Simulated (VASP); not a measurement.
Set up this calculation in VASP 6.6.1, as the native input.

* Task: single point
* Functional: PBE
* Dispersion: D3(BJ)
* Potentials or basis: VASP PAW PBE potentials, release 64 (Sn_d, O)
* Cutoff: 520 eV
* k mesh: 7 × 8 × 1
* Occupations: gaussian, width 0.05 eV
* Spin: no spin polarisation
* Dipole correction: yes
* Further INCAR settings: ALGO = Normal; EDIFF = 1e-06; NBANDS = 50; NELMDL = -8

The structure of SnO lies in POSCAR:

```
SnO
1.0
    3.9397257363      0.0000000000      0.0000000000
    0.0000000000      3.3762903393      0.0000000000
    0.0000000000      0.0000000000     22.8268120960
Sn O
4 4
Direct
    0.1289479772      0.2500000000      0.3137541509
    0.6289479772      0.7500000000      0.1971365945
   -0.2460520228      0.0000000000      0.6023640360
    0.2539479772      0.5000000000      0.4857649557
    0.4310520228      0.7500000000      0.2848266621
   -0.0689479772      0.2500000000      0.2260781602
    0.0560520228      0.5000000000      0.5733535723
   -0.4439479772      0.0000000000      0.5147633281
```

The input as run:

INCAR

```
PREC     = Accurate       # precision mode
ENCUT    = 520            # plane-wave cutoff, eV
EDIFF    = 1E-6           # SCF threshold, eV
ISMEAR   = 0              # smearing method
SIGMA    = 0.05           # smearing width, eV
LREAL    = False          # projectors in reciprocal space
LASPH    = True           # aspherical terms in the spheres
NELM     = 120            # most SCF steps
ALGO     = Normal         # electronic algorithm
ISIF     = 2              # what is computed and relaxed
LWAVE    = False          # write WAVECAR
LCHARG   = False          # write CHGCAR
LDIPOL   = True         
IDIPOL   = 3            
DIPOL    = 0.5 0.5 0.400
GGA      = PE             # functional
IVDW     = 12             # dispersion correction
NBANDS   = 50             # bands
GGA_COMPAT= False        
NELMDL   = -8
```

KPOINTS

```
Automatic mesh
0
Gamma
  7 8 1
```

Potentials or basis: VASP PAW PBE potentials, release 64 (Sn_d, O).

Launch:

```bash
$ cat potpaw_PBE.64/Sn_d/POTCAR potpaw_PBE.64/O/POTCAR > POTCAR
$ mpirun -np 1 vasp_std > vasp.out
```

It gave:

The largest force is 0.124 eV/Å and the band gap on the k mesh is 2.04 eV, indirect (least direct gap 2.28 eV). The dispersion energy per atom is -0.168 eV.

Caveat: spin-orbit coupling is left out, which moves the levels of the heavy elements.

It took 15 min on 1 thread of Intel Xeon 6975P-C, on a shared host, peak memory 0.57 GiB.
